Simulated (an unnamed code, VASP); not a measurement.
**Ti3Al: VASP beside the unnamed code**

INCAR

```
ALGO     = Fast           # electronic algorithm
EDIFF    = 1E-6           # SCF threshold, eV
ENCUT    = 520            # plane-wave cutoff, eV
GGA      = PS             # functional
ISIF     = 2              # what is computed and relaxed
ISMEAR   = 0              # smearing method
LASPH    = True           # aspherical terms in the spheres
LCHARG   = False          # write CHGCAR
LREAL    = False          # projectors in reciprocal space
LWAVE    = False          # write WAVECAR
NBANDS   = 28             # bands
NELM     = 100            # most SCF steps
PREC     = Accurate       # precision mode
SIGMA    = 0.1            # smearing width, eV
```

The input KPOINTS:

```
k-points
0
Gamma
  18 18 6
```

The input POSCAR:

```
Ti3Al
1.0
    3.0368566495      0.0000000000      0.0000000000
   -1.5184283247      2.6299950061      0.0000000000
    0.0000000000      0.0000000000      9.2940834971
Ti Al
3 1
Direct
    0.6666666700      0.3333333300      0.0000000000
    0.3333333300      0.6666666700      0.7551923896
    0.3333333300      0.6666666700      0.2448076104
    0.6666666700      0.3333333300      0.5000000000
```

Input for the unnamed code:

```yaml
crystal:
  lattice:
    - [3.0368566495, 0.0, 0.0]
    - [-1.5184283247, 2.6299950061, 0.0]
    - [0.0, 0.0, 9.2940834971]
  atoms:
    - { symbol: Ti, position: [0.66666667, 0.33333333, 0.0] }
    - { symbol: Ti, position: [0.33333333, 0.66666667, 0.7551923896] }
    - { symbol: Ti, position: [0.33333333, 0.66666667, 0.2448076104] }
    - { symbol: Al, position: [0.66666667, 0.33333333, 0.5] }
basis:
  ecutwfc: 420
kpoints:
  mp_grid: { grid: [18, 18, 6] }
hamiltonian:
  xc: pbesol
scf:
  occupations: { method: gaussian, width: 0.1 }
output:
  forces: true
  stress: true
  eigenvalues: true
```

Alike in both runs: task single point; functional PBEsol; k mesh 18 × 18 × 6; occupations gaussian, width 0.1 eV; no spin polarisation.

|  | VASP | unnamed code |
| --- | --- | --- |
| version | VASP 6.6.1 | unnamed code |
| potentials or method | VASP PAW PBE potentials, release 64 (Ti_sv, Al) | scalar-relativistic, plane waves, PAW |
| plane-wave cutoff (eV) | 520 | 420 |
| valence electrons in the cell | 39 | 39 |

```csv
,VASP,unnamed code,unnamed code less VASP
gap on the k mesh at the Fermi level (eV),none,none,-
pressure (GPa),-10.3,-10.3,+0.05
"traceless stress, the component that is largest in VASP (GPa)",2.00,1.99,-0.011
rms of the force components (eV/Å),0.051,0.054,+0.0030
```

VASP's potentials were made for PBE, not for PBEsol. Atom by atom the forces differ by 0.003 eV/Å (rms over components). A gap of «none» marks a metal or a gap that the smearing closes.
